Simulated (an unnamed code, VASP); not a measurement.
## One calculation of CdI2, two programs

```
Cd I
1.0
     4.24400    0.00000    0.00000
    -2.12200    3.67541    0.00000
     0.00000    0.00000    6.85900
Cd I
1 2
Direct
  0.00000 0.00000 0.00000
  0.33333 0.66667 0.25649
  0.66667 0.33333 0.75080
```

Alike in both runs: task single point; functional PBE; k mesh 6 × 6 × 4; occupations fermi-dirac, width 0.02 eV; no spin polarisation.

|  | VASP | unnamed code |
| --- | --- | --- |
| version | VASP 6.6.1 | unnamed code |
| potentials or method | VASP PAW PBE potentials, release 64 (Cd, I) | plane waves, PAW |
| plane-wave cutoff (eV) | 500 | 420 |
| valence electrons in the cell | 26 | 54 |

```csv
,VASP,unnamed code,unnamed code less VASP
rms of the force components (eV/Å),0.052,0.052,0.0000
```

Atom by atom the forces differ by 0.010 eV/Å (rms over components). The functional is the same, so the differences come from potentials, cutoffs and numerics. VASP's potentials hold 26 valence electrons a cell and the unnamed code's 54, so a difference there can come from the potentials and not from the codes.

Spin-orbit coupling is off throughout.

Run times:

- unnamed code: 4.3 s of wall time on 1 thread of an Intel Xeon at 2.3 GHz.

Each run was timed once on a host shared with other jobs, which can slow it. A run may also have computed things that aren't shown. The unnamed code was a development build.
